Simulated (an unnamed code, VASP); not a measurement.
## Two plane-wave programs on CdF2

```
CELL_PARAMETERS angstrom
2.69400 2.69400 0.00000
-2.69400 2.69400 0.00000
0.00000 2.69400 2.69400
ATOMIC_POSITIONS crystal
Cd 0.00000 0.00000 0.00000
F 0.25000 0.75000 0.50000
F 0.75000 0.25000 0.50000
```

Alike in both runs: functional r2SCAN; k mesh 12 × 12 × 12; occupations fermi-dirac, width 0.1 eV; no spin polarisation.

The unnamed code relaxed the structure, and its values are those at the end. VASP's run is a single point on that final structure, the one shown.

|  | VASP | unnamed code |
| --- | --- | --- |
| version | VASP 6.6.1 | unnamed code |
| potentials or method | VASP PAW PBE potentials, release 64 (Cd_sv_GW, F) | PAW with the unnamed code's default frozen-core files, scalar-relativistic |
| plane-wave cutoff (eV) | 770 | 500 |
| valence electrons in the cell | 34 | 34 |

The unnamed code gave:

- pressure (GPa): 0.0

Task: Estimate VASP's values.

Result: Pressure (GPa): -0.4.

VASP's potentials were made for PBE, not for r2SCAN. With one functional, cell and mesh, what is left measures potentials, basis and numerics.

Cost of the runs:

|  | unnamed code | VASP |
| --- | --- | --- |
| wall time | 9.1 s | not given |
| run on | 1 thread | 1 core |
| processor | Intel Xeon Platinum 8375C (Ice Lake) | Intel Xeon Platinum 8259CL (Skylake/Cascade Lake) |
| launch command | `dft run input.yaml --threads 1 --pin off --max-ram 3072MiB --backend cpu --events-out ev --progress --plain --runs-dir out` | `mpirun -np 1 vasp_std > vasp.out` |

Each run was timed once on a host shared with other jobs, which can slow it. The unnamed code's time covers its whole relaxation, of 2 steps. The unnamed code was a development build.
